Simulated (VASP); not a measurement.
# B2P5 (P-3m1) in VASP: notebook, part 2 of 2

VASP 6.6.1.

## Step 4: Relaxation of cell and atoms, PBE

This run uses another cell than the first one, of 15.29 Å³/atom.

INCAR

```
SYSTEM = B2P5
PREC     = Accurate       ! precision mode
ENCUT    = 1230           ! plane-wave cutoff, eV
EDIFF    = 1E-7           ! SCF threshold, eV
ISMEAR   = 0              ! smearing method
SIGMA    = 0.2            ! smearing width, eV
LREAL    = .FALSE.        ! projectors in reciprocal space
LASPH    = .TRUE.         ! aspherical terms in the spheres
NELM     = 120            ! most SCF steps
ALGO     = Normal         ! electronic algorithm
ISIF     = 3              ! what is computed and relaxed
LWAVE    = .FALSE.        ! write WAVECAR
LCHARG   = .FALSE.        ! write CHGCAR
GGA      = PE             ! functional
IBRION   = 2              ! ionic algorithm
NSW      = 36             ! ionic steps
EDIFFG   = -0.08          ! ionic threshold
GGA_COMPAT= .FALSE.      
NELMIN   = 4
```

KPOINTS

```
Automatic mesh
0
G
  6 6 1
  0 0 0
```

POSCAR

```
B2P5
1.0
    3.2500000000      0.0000000000      0.0000000000
   -1.6250000000      2.8145825600      0.0000000000
    0.0000000000      0.0000000000     23.4000000000
B P
4 10
Direct
    0.3333333300      0.6666666700      0.1100000000
    0.0000000000      0.0000000000      0.2220000000
    0.6666666700      0.3333333300      0.8900000000
    0.0000000000      0.0000000000      0.7780000000
    0.0000000000      0.0000000000      0.3820000000
    0.3333333300      0.6666666700      0.4330000000
    0.0000000000      0.0000000000      0.6180000000
    0.6666666700      0.3333333300      0.5670000000
    0.3333333300      0.6666666700      0.0260000000
    0.0000000000      0.0000000000      0.1380000000
    0.6666666700      0.3333333300      0.2500000000
    0.6666666700      0.3333333300      0.9740000000
    0.0000000000      0.0000000000      0.8620000000
    0.3333333300      0.6666666700      0.7500000000
```

Potentials or basis: VASP PAW PBE potentials, release 64 (B_h, P).

On the command line:

```
$ cat potpaw_PBE.64/B_h/POTCAR potpaw_PBE.64/P/POTCAR > POTCAR
$ mpirun -np 1 vasp_std > vasp.out
```

Wall time 75 min (1 thread of Intel Xeon Platinum 8259CL at 2.50GHz (Skylake/Cascade Lake), shared host); peak memory 1 GiB.

Results (log left out):

```
Free energy                           : -81.1374 eV
Relaxed volume                        : 14.75 Å³/atom
Relaxed cell                          : a = 3.273 Å, b = 3.273 Å, c = 22.264 Å, α = 90.00°, β = 90.00°, γ = 120.00°
Space group after relaxing (to 0.1 Å) : P-3m1 (No. 164)
Energy gained by relaxing             : 25.4 meV/atom
Ionic steps                           : 18
Pressure after relaxing               : 0.0 GPa
Largest force after relaxing          : 0.043 eV/Å
Band gap on the k mesh                : zero (bands 31 and 32 overlap by 2.01 eV)
```

Forces in eV/Å, atoms in the order of the input:
```
B    0.000  0.000  0.020
B    0.000  0.000 -0.043
B    0.000  0.000 -0.020
B    0.000  0.000  0.043
P    0.000  0.000 -0.008
P    0.000  0.000 -0.008
P    0.000  0.000  0.008
P    0.000  0.000  0.008
P    0.000  0.000  0.037
P    0.000  0.000 -0.002
P    0.000  0.000 -0.014
P    0.000  0.000 -0.037
P    0.000  0.000  0.002
P    0.000  0.000  0.014
```

Stress tensor (GPa, compression positive):
```
-0.06  0.00  0.00
 0.00 -0.06  0.00
 0.00  0.00  0.13
```

Step by step:
| step | energy change (eV) | largest force (eV/Å) | pressure (GPa) | volume (Å³) |
| --- | --- | --- | --- | --- |
| 1 | 0.0000 | 0.8674 | -0.05 | 214.05 |
| 2 | -0.1475 | 0.3009 | -0.75 | 213.89 |
| 3 | -0.1526 | 0.4455 | -0.87 | 213.85 |
| 4 | -0.2098 | 0.4453 | 0.22 | 211.07 |
| 5 | -0.2104 | 0.4730 | 0.35 | 210.76 |
| 6 | -0.2418 | 0.3082 | -0.19 | 210.63 |
| 7 | -0.2500 | 0.2628 | -0.61 | 210.52 |
| 8 | -0.2668 | 0.2943 | 0.21 | 208.65 |
| 9 | -0.2670 | 0.2364 | 0.12 | 208.84 |
| 10 | -0.2793 | 0.1552 | 0.20 | 208.54 |
| 11 | -0.2979 | 0.3848 | 0.48 | 207.66 |
| 12 | -0.3051 | 0.3576 | 0.33 | 207.76 |
| 13 | -0.3222 | 0.2820 | -0.09 | 208.06 |
| 14 | -0.3363 | 0.2137 | -0.90 | 208.66 |
| 15 | -0.3475 | 0.1401 | -0.55 | 207.84 |
| 16 | -0.3546 | 0.1376 | 0.00 | 206.59 |
| 17 | -0.3546 | 0.1403 | 0.04 | 206.51 |
| 18 | -0.3555 | 0.0426 | 0.00 | 206.54 |

Final structure:
```cif
data_structure
_symmetry_space_group_name_H-M 'P 1'
_symmetry_Int_Tables_number 1
_cell_length_a 3.2730
_cell_length_b 3.2730
_cell_length_c 22.2636
_cell_angle_alpha 90.000
_cell_angle_beta 90.000
_cell_angle_gamma 120.000
_cell_volume 206.54
loop_
_atom_site_label
_atom_site_type_symbol
_atom_site_fract_x
_atom_site_fract_y
_atom_site_fract_z
_atom_site_occupancy
B1 B 0.33333 0.66667 0.11205 1
B2 B 0.00000 0.00000 0.22940 1
B3 B 0.66667 0.33333 0.88795 1
B4 B 0.00000 0.00000 0.77060 1
P1 P 0.00000 0.00000 0.37050 1
P2 P 0.33333 0.66667 0.42513 1
P3 P 0.00000 0.00000 0.62950 1
P4 P 0.66667 0.33333 0.57487 1
P5 P 0.33333 0.66667 0.02401 1
P6 P 0.00000 0.00000 0.14077 1
P7 P 0.66667 0.33333 0.25747 1
P8 P 0.66667 0.33333 0.97599 1
P9 P 0.00000 0.00000 0.85923 1
P10 P 0.33333 0.66667 0.74253 1
```

Levels at points of the mesh, in eV from the Fermi level:
| k point | band 29 | band 30 | band 31 | band 32 | band 33 | band 34 |
| --- | --- | --- | --- | --- | --- | --- |
| (0.00, 0.00, 0.00) | -0.86 | 0.65 | 1.16 | 1.16 | 1.25 | 1.35 |
| (0.50, 0.00, 0.00) | -2.65 | -1.29 | -1.02 | -0.85 | -0.28 | 0.96 |

Caveat: the k points lie up to 0.37 Å⁻¹ apart in the final cell, too coarse for converged energies and pressures of a metal; this functional lacks dispersion, which binds layers or chains, so the pressure and a relaxed spacing across them are unreliable; the relaxation stopped at a loose force limit of 0.08 eV/Å, so its end isn't a converged minimum.

## Step 5: The runs side by side

| task | potentials or basis | cell | cutoff (eV) | smearing | gap on the mesh (eV) | pressure (GPa) | largest force (eV/Å) |
| --- | --- | --- | --- | --- | --- | --- | --- |
| single point | VASP PAW PBE potentials, release 64 (B, P) | a = 3.267, b = 3.267, c = 22.784 Å, angles 90.0, 90.0, 120.0°, 14 atoms, atomic positions A | 500 | gaussian 0.1 eV | none | -0.1 | 0.10 |
| single point | VASP PAW PBE potentials, release 64 (B, P) | a = 3.295, b = 3.295, c = 22.768 Å, angles 90.0, 90.0, 120.0°, 14 atoms, atomic positions B | 500 | gaussian 0.1 eV | none | -0.3 | 0.08 |
| relaxation of cell and atoms | VASP PAW PBE potentials, release 64 (B_h, P) | relaxed from a = 3.250, b = 3.250, c = 23.400 Å, angles 90.0, 90.0, 120.0°, 14 atoms, atomic positions C | 1230 | gaussian 0.2 eV | none | 0.0 | 0.04 |

Alike in all rows: level PBE; no spin polarisation; k mesh 6 × 6 × 1.

Caveats: all runs use coarse meshes; this functional lacks dispersion, which binds layers or chains, so the pressure and a relaxed spacing across them are unreliable; the relaxation stopped at a loose force limit of 0.08 eV/Å, so its end isn't a converged minimum (at least some runs).

Absolute energies hang on the potentials; compare differences alone.
